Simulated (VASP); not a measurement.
# AlP (F-43m) in VASP: G0W0 quasiparticle levels with PBE

Aim: the G0W0 quasiparticle levels of AlP with PBE.

All numbers are computed with VASP 6.6.1; they aren't measurements. Logs are shortened: lines on timing, memory, paths and dates and some standing lists are left out, and cuts for length are marked.

### Step 1. The cell of the first run

Symmetry: F-43m, No. 216, cubic system. Conventional cell: a = 5.479 Å, b = 5.479 Å, c = 5.479 Å, α = 90.00°, β = 90.00°, γ = 90.00°. Within 3.1 Å of Al (site symmetry -43m) lie 4 P at 2.37 Å. P (site symmetry -43m) has 4 Al at 2.37 Å within 3.1 Å.

### Step 2. G0W0 quasiparticle levels, PBE

File POSCAR:

```
AlP
1.0
    0.0000000000      2.7392572066      2.7392572066
    2.7392572066      0.0000000000      2.7392572066
    2.7392572066      2.7392572066      0.0000000000
Al P
1 1
Direct
    0.0000000000      0.0000000000      0.0000000000
    0.2500000000      0.2500000000      0.2500000000
```

File INCAR.step1:

```
PREC = Accurate
ENCUT = 500
EDIFF = 1E-8
ISMEAR = 0
SIGMA = 0.01
LREAL = False
LASPH = True
NELM = 60
ALGO = Normal
LWAVE = True
LCHARG = False
GGA = PE
```

File INCAR.step2:

```
PREC = Accurate
ENCUT = 500
EDIFF = 1E-8
ISMEAR = 0
SIGMA = 0.01
LREAL = False
LASPH = True
NELM = 1
ALGO = Exact
LWAVE = True
LCHARG = False
GGA = PE
NBANDS = 34
LOPTICS = True
ISTART = 1
```

File INCAR.step3:

```
PREC = Accurate
ENCUT = 500
EDIFF = 1E-8
ISMEAR = 0
SIGMA = 0.01
LREAL = False
LASPH = True
ALGO = EVGW0
LWAVE = False
LCHARG = False
GGA = PE
NELMGW = 1
NBANDS = 34
ENCUTGW = 60
NOMEGA = 48
PRECFOCK = Fast
ISTART = 1
NBANDSGW = 12
```

File KPOINTS:

```
regular mesh
0
Gamma
  4 4 4
```

Potentials or basis: VASP PAW PBE potentials, release 64 (Al_GW, P_GW).

Launch:

```sh
cat potpaw_PBE.64/Al_GW/POTCAR potpaw_PBE.64/P_GW/POTCAR > POTCAR
cp INCAR.step1 INCAR
mpirun -np 1 vasp_std > vasp.out
cp INCAR.step2 INCAR
mpirun -np 1 vasp_std > vasp.out
cp INCAR.step3 INCAR
mpirun -np 1 vasp_std > vasp.out
```

OUTCAR:

```text
PREC = Accurate
   ENCUT = 500
   EDIFF = 1E-8
   ISMEAR = 0
   LREAL = False
   LASPH = True
   GGA = PE
   NELMGW = 1
   ENCUTGW = 60
   PRECFOCK = Fast
   ISTART = 1

 ion  position               nearest neighbor table
   1  0.000  0.000  0.000-   2 2.37   2 2.37   2 2.37   2 2.37
   2  0.250  0.250  0.250-   1 2.37   1 2.37   1 2.37   1 2.37

  LATTYP: Found a face centered cubic cell.
 ALAT       =     5.4785144132

  Lattice vectors:

 A1 = (   0.0000000000,   2.7392572066,   2.7392572066)
 A2 = (   2.7392572066,   0.0000000000,   2.7392572066)
 A3 = (   2.7392572066,   2.7392572066,   0.0000000000)

Analysis of symmetry for initial positions (statically):
=====================================================================
 Subroutine PRICEL returns:
 Original cell was already a primitive cell.

 Routine SETGRP: Setting up the symmetry group for a
 face centered cubic supercell.

 Subroutine GETGRP returns: Found 24 space group operations
 (whereof 24 operations were pure point group operations)
 out of a pool of 48 trial point group operations.

The static configuration has the point symmetry T_d .

Analysis of symmetry for dynamics (positions and initial velocities):
=====================================================================
 Subroutine PRICEL returns:
 Original cell was already a primitive cell.

 Routine SETGRP: Setting up the symmetry group for a
 face centered cubic supercell.

 Subroutine GETGRP returns: Found 24 space group operations
 (whereof 24 operations were pure point group operations)
 out of a pool of 48 trial point group operations.

The dynamic configuration has the point symmetry T_d .

 Subroutine INISYM returns: Found 24 space group operations
 (whereof 24 operations are pure point group operations),
 and found     1 'primitive' translations

----------------------------------------------------------------------------------------

                                     Primitive cell

  volume of cell :      41.1082

  direct lattice vectors                    reciprocal lattice vectors
     0.000000000  2.739257207  2.739257207    -0.182531235  0.182531235  0.182531235
     2.739257207  0.000000000  2.739257207     0.182531235 -0.182531235  0.182531235
     2.739257207  2.739257207  0.000000000     0.182531235  0.182531235 -0.182531235

  length of vectors
     3.873894692  3.873894692  3.873894692     0.316153372  0.316153372  0.316153372

  position of ions in fractional coordinates (direct lattice)
     0.000000000  0.000000000  0.000000000
     0.250000000  0.250000000  0.250000000

  ion indices of the primitive-cell ions
   primitive index   ion index
                 1           1
                 2           2

----------------------------------------------------------------------------------------

 KPOINTS: regular mesh

Automatic generation of k-mesh.
 Grid dimensions read from file:
 generate k-points for:    4    4    4

 Generating k-lattice:

  Cartesian coordinates                     Fractional coordinates (reciprocal lattice)
    -0.045632809  0.045632809  0.045632809     0.250000000  0.000000000  0.000000000
     0.045632809 -0.045632809  0.045632809     0.000000000  0.250000000  0.000000000
     0.045632809  0.045632809 -0.045632809     0.000000000  0.000000000  0.250000000

  Length of vectors
     0.079038343  0.079038343  0.079038343

  Shift w.r.t. Gamma in fractional coordinates (k-lattice)
     0.000000000  0.000000000  0.000000000

 Subroutine IBZKPT returns following result:
 ===========================================

 Found      8 irreducible k-points:

 Following reciprocal coordinates:
            Coordinates               Weight
  0.000000  0.000000  0.000000      1.000000
  0.250000  0.000000  0.000000      8.000000
  0.500000  0.000000  0.000000      4.000000
  0.250000  0.250000  0.000000      6.000000
  0.500000  0.250000  0.000000     24.000000
 -0.250000  0.250000  0.000000     12.000000
  0.500000  0.500000  0.000000      3.000000
 -0.250000  0.500000  0.250000      6.000000
   k-points           NKPTS =      8   k-points in BZ     NKDIM =     64   number of bands    NBANDS=     34
   number of dos      NEDOS =    301   number of ions     NIONS =      2
   total plane-waves  NPLWV =  21952
   dimension x,y,z NGX =    28 NGY =   28 NGZ =   28
   dimension x,y,z NGXF=    56 NGYF=   56 NGZF=   56
   ions per type =               1   1
   NGX,Y,Z   is equivalent  to a cutoff of  12.02, 12.02, 12.02 a.u.
   NGXF,Y,Z  is equivalent  to a cutoff of  24.03, 24.03, 24.03 a.u.
 SYSTEM =  unknown system
   PREC   = accura    normal or accurate (medium, high low for compatibility)
   ISTART =      1    job   : 0-new  1-cont  2-samecut
   ICHARG =      0    charge: 1-file 2-atom 10-const
   ISPIN  =      1    spin polarized calculation?
   LNONCOLLINEAR =      F non collinear calculations
   LSORBIT =      F    spin-orbit coupling
   LASPH  =      T    aspherical Exc in radial PAW
   ENCUT  =  500.0 eV  36.75 Ry    6.06 a.u.   7.06  7.06  7.06*2*pi/ulx,y,z
   NELM   =     60;   NELMIN=  2; NELMDL=  0     # of ELM steps
   EDIFF  = 0.1E-07   stopping-criterion for ELM
   LREAL  =      F    real-space projection
   EDIFFG = 0.1E-06   stopping-criterion for IOM
   NSW    =      0    number of steps for IOM
   IBRION =     -1    ionic relax: 0-MD 1-quasi-New 2-CG
   NFREE  =      0    steps in history (QN), initial steepest desc. (CG)
   ISIF   =      0    stress and relaxation
   ISYM   =      3    0-nonsym 1-usesym 2-fastsym
   POTIM  = 0.5000    time-step for ionic-motion
   TEBEG  =    0.0;   TEEND  =   0.0 temperature during run
   PSTRESS=    0.0 pullay stress
   NELECT =       8.0000    total number of electrons
   NUPDOWN=      -1.0000    fix difference up-down
   EMIN   =  10.00;   EMAX   =-10.00  energy-range for DOS
   EFERMI =   0.00;   METHOD = LEGACY
   ISMEAR =     0;   SIGMA  =   0.01  broadening in eV -4-tet -1-fermi 0-gaus
   EFERMI_NEDOS =   21; number of points for ismear=-14 and -15
   IALGO  =     38    algorithm
   IMIX   =      4    mixing-type and parameters
     AMIX     =   0.40;   BMIX     =  1.00
     AMIX_MAG =   1.60;   BMIX_MAG =  1.00
  volume/ion in A,a.u.               =      20.55       138.71
  Fermi-wavevector in a.u.,A,eV,Ry     =   0.948700  1.792782 12.245662  0.900031
  Thomas-Fermi vector in A             =   2.076913
   LORBIT       =      0    0 simple, 1 ext, 2 COOP (PROOUT), +10 PAW based schemes
   GGA     = PE    functional components
   LHFCALC =     T    Hartree Fock is set to
   PRECFOCK=fast      Normal, Fast or Accurate (Low or Medium for compatibility)
   ENCUT4O =  -1.0   cutoff for four orbital integrals eV
   NKREDX  =     1    reduce k-point grid by
   NKREDY  =     1    reduce k-point grid by
   NKREDZ  =     1    reduce k-point grid by
   AEXX    =    1.0000 exact exchange contribution
   HFSCREEN=    0.0000 screening length (either q_TF or 0.3 A-1)
   HFSCREENC=   0.0000 screening length for correlation (either q_TF or 0.3 A-1)
   ENCUTFOCK=  -1.0 apply spherical cutoff to Coloumb kernel
   IVDW    =     0    specifies the selected vdW correction
   LEPSILON=     F    determine dielectric tensor
   LRPA    =     F    only Hartree local field effects (RPA)
   LRPAFORCE           =     F    calculate RPA forces
   ENCUTGW             =  60.0    cutoff for response function in eV
   ENCUTGWSOFT         =  48.0    soft cutoff for Coulomb kernel in GW response function in eV
   ENCUTLF             =  -1.0    cutoff for local field effects
   NELMGW              =     1    number of iterations in solving QP/BSE equation
   NELMHF              =     1    number of iterations in the inner HF iteration
   NKREDLFX            =     1    NKREDLFY  =   1   NKREDLFZ  =   1
 non-spin polarized calculation
 Gauss-broadening in eV      SIGMA  =   0.01
  energy-cutoff  :      500.00
  volume of cell :       41.11
 maximum number of plane-waves:      1056
  NGX = 16; NGY = 16; NGZ = 16
   NGX = 15   NGY = 15   NGZ = 15
 maximum number of plane-waves:        51
 NGX is ok and might be reduce to    10

 QP shifts <psi_nk| G(iteration)W_0 |psi_nk>: iteration 1
 for sc-GW calculations column KS-energies equals QP-energies in previous step
 and V_xc(KS)=  KS-energies - (<T + V_ion + V_H > + <T+V_H+V_ion>^1  + <V_x>^1)

 k-point   1 :       0.0000    0.0000    0.0000
  band No.  KS-energies  QP-energies   sigma(KS)   V_xc(KS)     V^pw_x(r,r')   Z            occupation Imag(sigma)

      1      -7.6372      -7.8890     -11.4359     -11.0602     -18.3774       0.6704       2.0000       1.3016
      2       3.8176       3.6735     -12.1298     -11.9416     -14.1310       0.7657       2.0000       0.0690
      3       3.8176       3.6735     -12.1298     -11.9416     -14.1310       0.7657       2.0000       0.0690
      4       3.8176       3.6735     -12.1298     -11.9416     -14.1310       0.7657       2.0000       0.0690
      5       7.0246       7.6948      -9.2575     -10.1258      -5.4788       0.7720       0.0000      -0.0908
      6       8.3374       9.0180      -8.7243      -9.6196      -4.8139       0.7602       0.0000      -0.0970
      7       8.3374       9.0180      -8.7243      -9.6196      -4.8139       0.7602       0.0000      -0.0970
      8       8.3374       9.0180      -8.7243      -9.6196      -4.8139       0.7602       0.0000      -0.0970
      9      12.5969      13.4320      -8.7776      -9.8946      -4.1350       0.7476       0.0000      -0.2063
     10      12.5969      13.4320      -8.7776      -9.8946      -4.1350       0.7476       0.0000      -0.2063
     11      14.0218      14.2636      -7.4102      -7.7313      -2.2584       0.7530       0.0000      -0.3649
     12      16.0188      16.3203      -7.5861      -7.9851      -2.0791       0.7557       0.0000      -0.6182

 k-point   2 :       0.2500    0.0000    0.0000
  band No.  KS-energies  QP-energies   sigma(KS)   V_xc(KS)     V^pw_x(r,r')   Z            occupation Imag(sigma)
[... 97 lines left out ...]
      1      -5.2716      -5.3163     -12.2415     -12.1773     -18.5356       0.6956       2.0000       0.8819
      2      -1.0944      -1.4838     -10.9824     -10.4299     -14.5903       0.7049       2.0000       0.2269
      3       0.6733       0.2517     -10.9382     -10.3637     -13.6706       0.7338       2.0000       0.1281
      4       1.0235       0.6353     -10.7823     -10.2583     -13.2708       0.7408       2.0000       0.1120
      5       8.1269       8.6180      -8.7937      -9.4347      -5.0660       0.7661       0.0000      -0.0966
      6       9.6919      10.5275      -9.4772     -10.5930      -5.2188       0.7490       0.0000      -0.1353
      7       9.9366      10.5214      -8.5421      -9.3114      -4.4501       0.7603       0.0000      -0.1260
      8      10.1374      10.7186      -8.4537      -9.2286      -3.8787       0.7499       0.0000      -0.1643
      9      15.0033      15.6211      -9.1368      -9.9856      -3.3696       0.7278       0.0000      -0.5243
     10      15.6448      16.6931      -9.7070     -11.1264      -4.2830       0.7386       0.0000      -0.5065
     11      17.0400      17.6688      -8.9227      -9.7610      -3.1705       0.7502       0.0000      -0.7082
     12      17.8907      18.8665      -9.3767     -10.6976      -3.6356       0.7388       0.0000      -0.7243
```

Wall time 39 s (1 thread of AMD EPYC 9R45 (Zen 5), shared host); peak memory 0.34 GiB.

What came out:

```yaml
Quasiparticle_gap: 2.04 eV
Least_direct_quasiparticle_gap: 4.02 eV
Band_gap_of_the_starting_levels_on_the_mesh: 1.58 eV
Least_direct_gap_of_the_starting_levels_on_the_mesh: 3.21 eV
```

Caveat: the k points lie up to 0.50 Å⁻¹ apart; bands, screening cutoff and mesh are small and nothing is extrapolated, so the quasiparticle values aren't converged.
